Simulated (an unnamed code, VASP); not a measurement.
**Two plane-wave programs on SnO**

File INCAR:

```
ALGO     = Normal         # electronic algorithm
EDIFF    = 1E-6           # SCF threshold, eV
ENCUT    = 520            # plane-wave cutoff, eV
GGA      = PS             # functional
ISIF     = 2              # what is computed and relaxed
ISMEAR   = 0              # smearing method
LASPH    = True           # aspherical terms in the spheres
LCHARG   = True           # write CHGCAR
LELF     = True           # ELF
LREAL    = False          # projectors in reciprocal space
LVHAR    = True         
LWAVE    = False          # write WAVECAR
NBANDS   = 28             # bands
NELM     = 100            # most SCF steps
PREC     = Accurate       # precision mode
SIGMA    = 0.05           # smearing width, eV
```

The input KPOINTS:

```
k-points
0
Gamma
  10 6 8
```

File POSCAR:

```
SnO
1.0
    3.3610310889      0.0000000000      0.0000000000
    0.0000000000      5.7831453836      0.0000000000
    0.0000000000      0.0000000000      3.7896155116
Sn O
2 2
Direct
    0.0000000000      0.2337892808      0.5261742991
    0.5000000000      0.7662107192      0.0261742991
    0.0000000000      0.8853564082      0.7238267009
    0.5000000000      0.1146435918      0.2238267009
```

Input for the unnamed code:

```yaml
crystal:
  lattice:
    - [3.3610310889, 0.0, 0.0]
    - [0.0, 5.7831453836, 0.0]
    - [0.0, 0.0, 3.7896155116]
  atoms:
    - { symbol: Sn, position: [0.0, 0.2337892808, 0.5261742991] }
    - { symbol: Sn, position: [0.5, 0.7662107192, 0.0261742991] }
    - { symbol: O, position: [0.0, 0.8853564082, 0.7238267009] }
    - { symbol: O, position: [0.5, 0.1146435918, 0.2238267009] }
basis:
  ecutwfc: 420
kpoints:
  mp_grid: { grid: [10, 6, 8] }
hamiltonian:
  xc: pbesol
scf:
  occupations: { method: gaussian, width: 0.05 }
output:
  forces: true
  stress: true
  eigenvalues: true
```

Alike in both runs: task single point; functional PBEsol; k mesh 10 × 6 × 8; occupations gaussian, width 0.05 eV; no spin polarisation.

|  | VASP | unnamed code |
| --- | --- | --- |
| version | VASP 6.6.1 | unnamed code |
| potentials or method | VASP PAW PBE potentials, release 64 (Sn_d, O) | scalar-relativistic, plane waves, PAW |
| plane-wave cutoff (eV) | 520 | 420 |
| valence electrons in the cell | 40 | 40 |

The unnamed code gave:

| Item | Value |
| --- | --- |
| gap on the k mesh at the Fermi level (eV) | 1.28 |
| least direct gap on the mesh (eV) | 2.06 |
| pressure (GPa) | -0.7 |
| traceless stress, the component that is largest in VASP (GPa) | 0.75 |
| rms of the force components (eV/Å) | 0.076 |

Task: What did VASP give for the same quantities?

Result: gap on the k mesh at the Fermi level (eV): 1.27; least direct gap on the mesh (eV): 2.04; pressure (GPa): -0.5; traceless stress, the component that is largest in VASP (GPa): 0.65; rms of the force components (eV/Å): 0.066.

VASP's potentials were made for PBE, not for PBEsol. Atom by atom the forces differ by 0.036 eV/Å (rms over components). With one functional, cell and mesh, what is left measures potentials, basis and numerics.
